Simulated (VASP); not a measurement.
HC4: single point with PBE

HC4, a slab with vacuum:

```
C H
1.0
     5.05104    0.00000    0.00000
     0.00000    2.52552    0.00000
     0.00000    0.00000   22.37075
C H
16 4
Direct
  0.91136 0.00000 0.36390
  0.59028 0.00000 0.36314
  0.51762 0.50000 0.39922
  0.98164 0.50000 0.40028
  0.25255 0.50000 0.43590
  0.74583 0.50000 0.44429
  0.74627 0.00000 0.48248
  0.25273 0.00000 0.47744
  0.49727 0.00000 0.52256
  0.00373 0.00000 0.51752
  0.00417 0.50000 0.55571
  0.49745 0.50000 0.56410
  0.76836 0.50000 0.59972
  0.23238 0.50000 0.60078
  0.15972 0.00000 0.63686
  0.83864 0.00000 0.63610
  0.24260 0.00000 0.68234
  0.75162 0.00000 0.68119
  0.99838 0.00000 0.31881
  0.50740 0.00000 0.31766
```

* Program: VASP 6.6.1
* Task: single point
* Functional: PBE
* Potentials or basis: VASP PAW PBE potentials, release 64 (C, H)
* Cutoff: 520 eV
* k mesh: 6 × 10 × 1
* Occupations: gaussian, width 0.03 eV
* Spin: no spin polarisation
* Dipole correction: yes
* Further INCAR settings: ALGO = Normal; EDIFF = 1e-06; NBANDS = 50; NELMDL = -8

```yaml
Largest_force: 0.028 eV/Å
Band_gap_on_the_k_mesh: 3.50 eV (least direct gap 3.55 eV)
```

Forces in eV/Å, atoms in the order of the input:
```
C   -0.004  0.000 -0.012
C    0.004  0.000 -0.012
C   -0.028  0.000 -0.004
C    0.026  0.000  0.001
C   -0.001  0.000 -0.011
C    0.001  0.000  0.009
C   -0.006  0.000  0.001
C    0.008  0.000  0.000
C   -0.008  0.000  0.000
C    0.006  0.000 -0.001
C   -0.001  0.000 -0.009
C    0.001  0.000  0.011
C   -0.026  0.000 -0.001
C    0.028  0.000  0.004
C   -0.004  0.000  0.012
C    0.004  0.000  0.012
H    0.008  0.000  0.020
H   -0.009  0.000  0.020
H    0.009  0.000 -0.020
H   -0.008  0.000 -0.020
```

Levels at points of the mesh, in eV from the valence-band top:
```csv
k point,band 32,band 33,band 34,band 35,band 36,band 37
"(0.00, 0.00, 0.00)",-0.53,-0.21,-0.04,3.50,3.53,4.65
"(0.50, 0.00, 0.00)",-0.78,-0.34,0.00,4.66,4.68,4.94
"(0.00, 0.50, 0.00)",-1.86,-1.76,-1.65,6.33,6.63,6.85
"(0.50, 0.50, 0.00)",-3.66,-3.51,-3.41,6.13,6.33,6.62
```

It took 17 min on 1 thread of Oxide Virtual Turin-like Processor, on a shared host, peak memory 0.45 GiB.
